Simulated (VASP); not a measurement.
Here is a VASP 6.6.1 calculation.

The input INCAR:

```
SYSTEM = Si3N
PREC     = Accurate       ! precision mode
ENCUT    = 1000           ! plane-wave cutoff, eV
EDIFF    = 1E-6           ! SCF threshold, eV
ISMEAR   = 0              ! smearing method
SIGMA    = 0.05           ! smearing width, eV
LREAL    = .FALSE.        ! projectors in reciprocal space
LASPH    = .TRUE.         ! aspherical terms in the spheres
NELM     = 120            ! most SCF steps
ALGO     = Normal         ! electronic algorithm
ISIF     = 2              ! what is computed and relaxed
LWAVE    = .FALSE.        ! write WAVECAR
LCHARG   = .FALSE.        ! write CHGCAR
LDIPOL   = .TRUE.       
IDIPOL   = 3            
DIPOL    = 0.5 0.5 0.328
GGA      = PE             ! functional
IVDW     = 12             ! dispersion correction
NBANDS   = 27             ! bands
GGA_COMPAT= .FALSE.      
NELMDL   = -8
```

Contents of KPOINTS:

```
Automatic mesh
0
G
  7 5 1
  0 0 0
```

The input POSCAR:

```
Si3N
1.0
    3.8333442755      0.0000000000      0.0000000000
    0.0000000000      5.4211674636      0.0000000000
    0.0000000000      0.0000000000     22.4877586337
Si N
6 2
Direct
    0.5000000000      0.0000000000      0.1778745523
    0.0000000000      0.2500000000      0.1778745523
    0.0000000000      0.5038839981      0.2608672216
    0.5000000000      0.7461160019      0.2608672216
    0.5000000000      0.0086033066      0.3418641564
    0.0000000000      0.2413966934      0.3418641564
    0.5000000000      0.6752699732      0.5063981173
    0.5000000000      0.6752699732      0.5553136192
```

Potentials or basis: VASP PAW PBE potentials, release 64 (Si, N_h).

Run with:

```sh
$ cat potpaw_PBE.64/Si/POTCAR potpaw_PBE.64/N_h/POTCAR > POTCAR
$ mpirun -np 1 vasp_std > vasp.out
```

**Question.** What does it give for the largest force?

**Answer.** 0.557 eV/Å.

**Question.** Estimate the band gap on the k mesh.

**Answer.** Zero (bands 17 and 18 overlap by 0.28 eV).

Forces in eV/Å, atoms in the order of the input:
```
Si   0.000  0.554 -0.056
Si   0.000 -0.555 -0.054
Si   0.000 -0.082  0.002
Si   0.000  0.079  0.005
Si   0.000  0.011  0.055
Si   0.000 -0.004  0.077
N    0.000 -0.007 -0.430
N    0.000  0.003  0.403
```

Cost: the PBE+D3(BJ) single point behind this (8 atoms in its input) took 13 min of wall time on one MPI rank of Intel Xeon 6975P-C (Granite Rapids). The host was shared with other jobs.
